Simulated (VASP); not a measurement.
Set up this calculation in VASP 6.6.1, as the native input.

```yaml
Task: single point
Functional: PBE
Potentials_or_basis: VASP PAW PBE potentials, release 64 (Hf_pv, O)
Cutoff: 520 eV
k_mesh: 2 × 2 × 2
Occupations: gaussian, width 0.05 eV
Spin: no spin polarisation
Dipole_correction: no
Further_INCAR_settings: ALGO = Normal; EDIFF = 1e-06; NBANDS = 106
```

The structure of HfO2 lies in POSCAR:

```
HfO2
1.0
    0.0000000000      5.3701130000      5.3701130000
    5.3701130000      0.0000000000      5.3701130000
    5.3701130000      5.3701130000      0.0000000000
Hf O
8 16
Direct
   -0.1673826975      0.0049984051      0.1270179976
   -0.1313221901      0.0613257114      0.5959844793
   -0.0827287061      0.4845243480      0.0407379696
   -0.0969508463      0.5383575727      0.5289054439
    0.3478848583     -0.0273310822      0.0989528526
    0.3495885468      0.0803858317      0.5578392857
    0.3979952563      0.5446102345      0.0214596043
    0.4618237084      0.5186465350      0.5449355535
    0.0418777035      0.1148798917      0.1916849794
    0.0147819050      0.1798166072      0.6296402888
    0.0670874151      0.6818288554      0.0675395471
    0.0772370153      0.6834488399      0.7025989025
    0.5723818102      0.2347894728      0.1883211769
    0.5998570235      0.2239660506      0.5306780323
    0.5529503755      0.6642174941      0.1147540098
    0.5891863914      0.5558800159      0.7078695551
    0.2362744508      0.4110955393      0.3972697595
    0.3074670868      0.3470647638      0.9409558048
    0.3899131173      0.9033157217      0.4018342817
    0.2733291646      0.8762354721      0.8751878219
    0.8015051080      0.4435091031      0.3769591068
    0.8485087744      0.3949771634      0.8915704381
    0.7679573968      0.8851318399      0.4256940217
    0.6919878595      0.9705598374      0.9319459386
```

These files were run (other wordings do the same):

INCAR

```
SYSTEM = HfO2
PREC = Accurate ; ENCUT = 520
EDIFF = 1E-6 ; ISMEAR = 0
SIGMA = 0.05 ; LREAL = .False.
LASPH = .True. ; NELM = 120
ALGO = Normal ; ISIF = 2
LWAVE = .False. ; LCHARG = .False.
GGA = PE ; NBANDS = 106
GGA_COMPAT = .False.
```

KPOINTS

```
regular mesh
0
Gamma
  2 2 2
  0 0 0
```

Potentials or basis: VASP PAW PBE potentials, release 64 (Hf_pv, O).

Run with:

```bash
$ cat potpaw_PBE.64/Hf_pv/POTCAR potpaw_PBE.64/O/POTCAR > POTCAR
$ mpirun -np 1 vasp_std > vasp.out
```

Results of the run:

```yaml
Pressure: -9.7 GPa
Largest_force: 5.337 eV/Å
Band_gap_on_the_k_mesh: 2.29 eV (least direct gap 2.35 eV)
```

Caveat: the k points lie up to 0.51 Å⁻¹ apart; spin-orbit coupling is left out, which moves the levels of the heavy elements; forces of over 1 eV/Å act on the atoms, so gaps and moduli don't describe the material at rest.

It took 10 min on 1 thread of Oxide Virtual Turin-like Processor, with other jobs on the host, peak memory 0.5 GiB.
